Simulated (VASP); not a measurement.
Set up this calculation in VASP 6.6.1, as the native input.

| Item | Value |
| --- | --- |
| Task | single point |
| Functional | PBEsol |
| Potentials or basis | VASP PAW PBE potentials, release 64 (Ti_sv, Ge_d) |
| Cutoff | 500 eV |
| k mesh | 10 × 10 × 10 |
| Occupations | gaussian, width 0.01 eV |
| Spin | no spin polarisation |
| Dipole correction | no |
| Further INCAR settings | ALGO = Normal; EDIFF = 1e-06; NBANDS = 20 |

The structure of TiGe lies in POSCAR:

```
TiGe
1.0
    0.0000000000      2.6191107908      2.6191107908
    2.6191107908      0.0000000000      2.6191107908
    2.6191107908      2.6191107908      0.0000000000
Ti Ge
1 1
Direct
    0.0000000000      0.0000000000      0.0000000000
    0.2500000000      0.2500000000      0.2500000000
```

These files were run (other wordings do the same):

INCAR

```
SYSTEM = TiGe
  PREC = Accurate
  ENCUT = 500
  EDIFF = 1E-6
  ISMEAR = 0
  SIGMA = 0.01
  LREAL = .FALSE.
  LASPH = .TRUE.
  NELM = 120
  ALGO = Normal
  ISIF = 2
  LWAVE = .FALSE.
  LCHARG = .TRUE.
  GGA = PS
  LELF = .TRUE.
  LVHAR = .TRUE.
  NBANDS = 20
  GGA_COMPAT = .FALSE.
```

KPOINTS

```
Automatic mesh
0
G
  10 10 10
  0 0 0
```

Potentials or basis: VASP PAW PBE potentials, release 64 (Ti_sv, Ge_d).

Command:

```sh
$ cat potpaw_PBE.64/Ti_sv/POTCAR potpaw_PBE.64/Ge_d/POTCAR > POTCAR
$ mpirun -np 1 vasp_std > vasp.out
```

Results of the run:

* Pressure: 32.1 GPa
* Band gap on the k mesh: zero (bands 13 and 14 overlap by 0.33 eV)

Caveat: the cell stands under pressure; the PAW data sets were made with another functional, which shifts forces and pressure a little.

It took 37 s on 1 thread of Intel(R) Xeon(R) Processor (Emerald Rapids), with other jobs on the host, peak memory 0.17 GiB.
